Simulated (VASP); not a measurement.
Ga:

```xyz
1
Lattice="2.7377 0.0000 0.0000 0.0000 2.7377 0.0000 0.0000 0.0000 2.7377" Properties=species:S:1:pos:R:3 pbc="T T T"
Ga    0.0000    0.0000    0.0000
```

This isn't the form of Ga at room conditions, which is orthorhombic.

| Property | Result |
| --- | --- |
| Program | VASP 6.6.1 |
| Task | relaxation of cell and atoms |
| Functional | PBEsol |
| Potentials or basis | VASP PAW PBE potentials, release 64 (Ga_d) |
| Cutoff | 500 eV |
| k mesh | 15 × 15 × 15 |
| Occupations | fermi-dirac, width 0.1 eV |
| Spin | no spin polarisation |

At the start: pressure -3.8 GPa; volume 20.52 Å³/atom.

Q: Where does the relaxation end?

A: Over 6 steps the energy falls by 21.2 meV/atom and the volume is 18.86 Å³/atom (-8.1 %); space group Pm-3m (No. 221, to 0.1 Å) before and after.

The path:
```csv
step,energy change (eV),largest force (eV/Å),pressure (GPa),volume (Å³)
1,0.0000,0.0000,-3.79,20.52
2,-0.0206,0.0000,-0.65,19.11
3,-0.0212,0.0000,-0.12,18.89
4,-0.0212,0.0000,0.10,18.84
5,-0.0212,0.0000,-0.08,18.88
6,-0.0212,0.0000,0.02,18.86
```

Final structure:
```
Ga
1.0
     2.66183    0.00000    0.00000
     0.00000    2.66183    0.00000
     0.00000    0.00000    2.66183
Ga
1
Cartesian
  0.0000 0.0000 0.0000
```

Caveat: the PAW data sets were made with another functional, which shifts forces and pressure a little.

The PBEsol cell relaxation behind this took 1.7 min of wall time on one MPI rank of Intel Xeon 8481C. The command was `mpirun -np 1 vasp_std > vasp.out`. The host was shared with other jobs, which can slow a run.
